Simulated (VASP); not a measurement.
# RaSbPt (P-6m2) in VASP: single point with PBEsol

Aim: the single point of RaSbPt with PBEsol.

All numbers are computed with VASP 6.6.1; they aren't measurements. Logs are shortened: lines on timing, memory, paths and dates and some standing lists are left out, and cuts for length are marked.

## (1) The cell of the first run

It takes space group P-6m2 (No. 187, hexagonal). Conventional cell: a = 4.554 Å, b = 4.554 Å, c = 5.064 Å, α = 90.00°, β = 90.00°, γ = 120.00°. Within 4.8 Å of Ra (site symmetry -6m2) lie 6 Pt at 3.65 Å and 6 Sb at 3.65 Å and 6 Ra at 4.55 Å. Pt (site symmetry -6m2) has 3 Sb at 2.63 Å within 3.5 Å. Within 3.5 Å of Sb (site symmetry -6m2) lie 3 Pt at 2.63 Å.

## (2) Single point, PBEsol

POSCAR

```
RaSbPt
1.0
    4.5539442840      0.0000000000      0.0000000000
   -2.2769721420      3.9438314373      0.0000000000
    0.0000000000      0.0000000000      5.0640288532
Ra Pt Sb
1 1 1
Direct
    0.0000000000      0.0000000000      0.0000000000
    0.3333333333      0.6666666667      0.5000000000
    0.6666666667      0.3333333333      0.5000000000
```

INCAR.step1

```
ALGO = Normal
EDIFF = 1E-6
ENCUT = 520
GGA = PS
ISIF = 2
ISMEAR = 0
LASPH = T
LCHARG = T
LMAXMIX = 4
LREAL = F
LWAVE = F
NBANDS = 20
NELM = 100
PREC = Accurate
SIGMA = 0.05
```

KPOINTS.step1

```
k-points
0
Gamma
  8 8 6
```

INCAR.step2

```
ALGO = Normal
EDIFF = 1E-6
ENCUT = 520
GGA = PS
ICHARG = 11
ISIF = 2
ISMEAR = -5
LASPH = T
LCHARG = F
LMAXMIX = 4
LORBIT = 11
LREAL = F
LWAVE = F
NBANDS = 20
NEDOS = 1001
NELM = 100
PREC = Accurate
SIGMA = 0.05
```

KPOINTS.step2

```
k-points
0
Gamma
  12 12 9
```

Potentials or basis: VASP PAW PBE potentials, release 64 (Ra_sv, Pt, Sb).

On the command line:

```bash
$ cat potpaw_PBE.64/Ra_sv/POTCAR potpaw_PBE.64/Pt/POTCAR potpaw_PBE.64/Sb/POTCAR > POTCAR
$ cp INCAR.step1 INCAR
$ cp KPOINTS.step1 KPOINTS
$ mpirun -np 1 vasp_std > vasp.out
$ cp INCAR.step2 INCAR
$ cp KPOINTS.step2 KPOINTS
$ mpirun -np 1 vasp_std > vasp.out
```

OUTCAR:

```text
EDIFF = 1E-6
   ENCUT = 520
   GGA = PS
   ICHARG = 11
   ISIF = 2
   ISMEAR = -5
   LASPH = T
   LORBIT = 11
   LREAL = F
   NELM = 100
   PREC = Accurate

 ion  position               nearest neighbor table
   1  0.000  0.000  0.000-   3 3.65   3 3.65   3 3.65   3 3.65   3 3.65   3 3.65
   2  0.333  0.667  0.500-   3 2.63   3 2.63   3 2.63
   3  0.667  0.333  0.500-   2 2.63   2 2.63   2 2.63   1 3.65   1 3.65   1 3.65   1 3.65   1 3.65
                             1 3.65

  LATTYP: Found a hexagonal cell.
 ALAT       =     4.5539442840
 C/A-ratio  =     1.1120094005

  Lattice vectors:

 A1 = (   4.5539442840,   0.0000000000,   0.0000000000)
 A2 = (  -2.2769721420,   3.9438314373,   0.0000000000)
 A3 = (   0.0000000000,   0.0000000000,   5.0640288532)

Analysis of symmetry for initial positions (statically):
=====================================================================
 Subroutine PRICEL returns:
 Original cell was already a primitive cell.

 Routine SETGRP: Setting up the symmetry group for a
 hexagonal supercell.

 Subroutine GETGRP returns: Found 12 space group operations
 (whereof 12 operations were pure point group operations)
 out of a pool of 24 trial point group operations.

The static configuration has the point symmetry D_3h.

Analysis of symmetry for dynamics (positions and initial velocities):
=====================================================================
 Subroutine PRICEL returns:
 Original cell was already a primitive cell.

 Routine SETGRP: Setting up the symmetry group for a
 hexagonal supercell.

 Subroutine GETGRP returns: Found 12 space group operations
 (whereof 12 operations were pure point group operations)
 out of a pool of 24 trial point group operations.

The dynamic configuration has the point symmetry D_3h.

 Subroutine INISYM returns: Found 12 space group operations
 (whereof 12 operations are pure point group operations),
 and found     1 'primitive' translations

----------------------------------------------------------------------------------------

                                     Primitive cell

  volume of cell :      90.9499

  direct lattice vectors                    reciprocal lattice vectors
     4.553944284  0.000000000  0.000000000     0.219589863  0.126780266  0.000000000
    -2.276972142  3.943831437  0.000000000     0.000000000  0.253560533  0.000000000
     0.000000000  0.000000000  5.064028853     0.000000000  0.000000000  0.197471229

[... 94 lines left out ...]
   ISYM   =      2    0-nonsym 1-usesym 2-fastsym
   POTIM  = 0.5000    time-step for ionic-motion
   TEBEG  =    0.0;   TEEND  =   0.0 temperature during run
   PSTRESS=    0.0 pullay stress
   NELECT =      25.0000    total number of electrons
   NUPDOWN=      -1.0000    fix difference up-down
   EMIN   =  10.00;   EMAX   =-10.00  energy-range for DOS
   EFERMI =   0.00;   METHOD = LEGACY
   ISMEAR =    -5;   SIGMA  =   0.05  broadening in eV -4-tet -1-fermi 0-gaus
   EFERMI_NEDOS =   21; number of points for ismear=-14 and -15
   IALGO  =     38    algorithm
   IMIX   =      4    mixing-type and parameters
     AMIX     =   0.40;   BMIX     =  1.00
     AMIX_MAG =   1.60;   BMIX_MAG =  1.00
  volume/ion in A,a.u.               =      30.32       204.59
  Fermi-wavevector in a.u.,A,eV,Ry     =   1.064439  2.011498 15.415813  1.133030
  Thomas-Fermi vector in A             =   2.199957
   LORBIT       =     11    0 simple, 1 ext, 2 COOP (PROOUT), +10 PAW based schemes
   GGA     = PS    functional components
   LHFCALC =     F    Hartree Fock is set to
   AEXX    =    0.0000 exact exchange contribution
   IVDW    =     0    specifies the selected vdW correction
   LEPSILON=     F    determine dielectric tensor
   LRPA    =     F    only Hartree local field effects (RPA)
 non-spin polarized calculation
 Fermi weights with tetrahedron method with Bloechl corrections
  energy-cutoff  :      520.00
  volume of cell :       90.95
 maximum number of plane-waves:      2487
 NGX is ok and might be reduce to    36

 number of electron      25.0000002 magnetization

 Free energy of the ion-electron system (eV)
  ---------------------------------------------------
  ext. energy  EPLUGINS =         0.00000000
  ---------------------------------------------------
  free energy    TOTEN  =       -15.57053217 eV

  energy without entropy =      -15.57053217  energy(sigma->0) =      -15.57053217

 E-fermi :   5.8415     XC(G=0): -10.0592

 val. band max:        5.8725401569   @ k =   0.0833   0.0833   0.3333
 cond. band min:       5.7842339799   @ k =   0.1667   0.1667   0.0000
 fundamental gap:     -0.0883061770
 Fermi energy:         5.8415478462

 k-point     1 :       0.0000    0.0000    0.0000
  band No.  band energies     occupation
      1     -23.4914      2.00000
      2      -5.3618      2.00000
      3      -5.1310      2.00000
      4      -5.1310      2.00000
      5      -4.2774      2.00000
      6       1.7135      2.00000
[... 541 lines left out ...]
     19      11.3278      0.00000
     20      12.4593      0.00000

 [... further k-points ...]

------------------------ aborting loop because EDIFF is reached ----------------------------------------

  FORCE on cell =-STRESS in cart. coord.  units (eV):
  Direction    XX          YY          ZZ          XY          YZ          ZX
  --------------------------------------------------------------------------------------
  -------------------------------------------------------------------------------------
  Total        0.1864171      0.1864171     -0.1139536     -0.0000000     -0.0000000      0.0000000
  in kB        3.2839312      3.2839312     -2.0074112     -0.0000000     -0.0000000      0.0000000
  external PRESSURE =       1.5201504 kB  Pullay stress =       0.0000000 kB

 VOLUME and BASIS-vectors are now :
 -----------------------------------------------------------------------------
  energy-cutoff  :      520.00
  volume of cell :       90.95
      direct lattice vectors                 reciprocal lattice vectors
     4.553944284  0.000000000  0.000000000     0.219589863  0.126780266  0.000000000
    -2.276972142  3.943831437  0.000000000     0.000000000  0.253560533  0.000000000
     0.000000000  0.000000000  5.064028853     0.000000000  0.000000000  0.197471229

 POSITION                                       TOTAL-FORCE (eV/Angst)
 -----------------------------------------------------------------------------------
      0.00000      0.00000      0.00000        -0.000000      0.000000      0.000000
     -0.00000      2.62922      2.53201        -0.000000     -0.000000      0.000000
      2.27697      1.31461      2.53201         0.000000     -0.000000      0.000000
 -----------------------------------------------------------------------------------
    total drift:                                0.001209     -0.000698     -0.000000

  FREE ENERGIE OF THE ION-ELECTRON SYSTEM (eV)
  ---------------------------------------------------
  free  energy   TOTEN  =       -15.5705321720 eV

  energy  without entropy=      -15.5705321720  energy(sigma->0) =      -15.57053217

 total charge

# of ion       s       p       d       f       tot
--------------------------------------------------
    1        1.984   5.250   0.210   0.031   7.476
    2        0.708   0.409   8.207   0.000   9.323
    3        1.115   1.308   0.056   0.000   2.479
--------------------------------------------------
tot          3.808   6.967   8.473   0.031  19.278
```

Run time: 2.8 min. Hardware: 1 thread of AMD EPYC 9R45 (Zen 5), shared host; peak memory 0.36 GiB.

Results:

| Quantity | Value |
| --- | --- |
| Valence electrons inside the program's atomic spheres | Ra 7.48; Pt 9.32; Sb 2.48 |

Levels at points of the mesh, in eV from the Fermi level:
```tsv
k point	band 9	band 10	band 11	band 12	band 13	band 14	band 15	band 16
(0.00, 0.00, 0.00)	-2.37	-2.37	-0.74	0.93	1.27	1.27	1.75	4.88
(0.50, 0.00, 0.00)	-2.57	-2.48	-2.33	-0.32	-0.13	1.53	3.14	3.88
```

Caveat: the PAW data sets were made with another functional, which shifts forces and pressure a little; spin-orbit coupling is left out, which moves the levels of the heavy elements.
